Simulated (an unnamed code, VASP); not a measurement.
# Two plane-wave programs on Ta

```xyz
6
Lattice="3.3196 0.0000 0.0000 0.0000 3.3196 0.0000 0.0000 0.0000 24.2989" Properties=species:S:1:pos:R:3 pbc="T T T"
Ta    0.8299    0.8299    8.0000
Ta    2.4897    2.4897    9.6598
Ta    0.8299    0.8299   11.3196
Ta    2.4897    2.4897   12.9793
Ta    0.8299    0.8299   14.6391
Ta    2.4897    2.4897   16.2989
```

Alike in both runs: task single point; functional PBE; k mesh 12 × 12 × 1; occupations fermi-dirac, width 0.08 eV; no spin polarisation.

```csv
,VASP,unnamed code
version,VASP 6.6.1,unnamed code
potentials or method,"VASP PAW PBE potentials, release 64 (Ta_pv)","PAW with the unnamed code's default frozen-core files, scalar-relativistic"
plane-wave cutoff (eV),520,420
valence electrons in the cell,66,78
```

The unnamed code gave:

```
rms of the force components (eV/Å) : 0.643
```

Estimate VASP's values.

rms of the force components (eV/Å): 0.645.

Atom by atom the forces differ by 0.003 eV/Å (rms over components). VASP's potentials hold 66 valence electrons a cell and the unnamed code's 78, so a difference there can come from the potentials and not from the codes.

Spin-orbit coupling is off throughout.

How long it took:

- unnamed code: 17 s of wall time on 2 threads of an Arm Neoverse V2, started by `dft run input.yaml --threads 2 --pin off --max-ram 5120MiB --backend cpu --events-out ev --progress --plain --runs-dir out`.

Each time is that of a single run on a shared host, so it is rough. A time includes anything else that the run computed. The unnamed code was a development build. These times show the scale of the cost.
